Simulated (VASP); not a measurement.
Wanted: the native input for a VASP 6.6.1 run.

```
Task                   : single point
Functional             : PBE
Potentials or basis    : VASP PAW PBE potentials, release 64 (Be, Li_sv)
Cutoff                 : 750 eV
k mesh                 : 9 × 9 × 9
Occupations            : fermi-dirac, width 0.05 eV
Spin                   : no spin polarisation
Dipole correction      : no
Further INCAR settings : ALGO = Normal; EDIFF = 1e-06; NBANDS = 10
```

The structure of LiBe lies in POSCAR:

```
LiBe
1.0
    2.8111530000      0.0000000000      0.0000000000
    0.0000000000      2.8111530000      0.0000000000
    0.0000000000      0.0000000000      2.7830414700
Be Li
1 1
Direct
    0.5000000000      0.5000000000      0.5000000000
    0.0000000000      0.0000000000      0.0000000000
```

One way to write it, as run:

INCAR

```
PREC     = Accurate       # precision mode
ENCUT    = 750            # plane-wave cutoff, eV
EDIFF    = 1E-6           # SCF threshold, eV
ISMEAR   = -1             # smearing method
SIGMA    = 0.05           # smearing width, eV
LREAL    = False          # projectors in reciprocal space
LASPH    = True           # aspherical terms in the spheres
NELM     = 120            # most SCF steps
ALGO     = Normal         # electronic algorithm
ISIF     = 2              # what is computed and relaxed
LWAVE    = False          # write WAVECAR
LCHARG   = False          # write CHGCAR
GGA      = PE             # functional
NBANDS   = 10             # bands
GGA_COMPAT= False
```

KPOINTS

```
Automatic mesh
0
Gamma
  9 9 9
```

Potentials or basis: VASP PAW PBE potentials, release 64 (Be, Li_sv).

The run is started by

```sh
$ cat potpaw_PBE.64/Be/POTCAR potpaw_PBE.64/Li_sv/POTCAR > POTCAR
$ mpirun -np 1 vasp_std > vasp.out
```

Results of the run:

The pressure is 0.8 GPa and the band gap on the k mesh is zero (an odd number of electrons rules out a gap without spin polarisation).

It used 14 s of CPU time on 1 thread of Intel Xeon 8481C, with other jobs on the host.
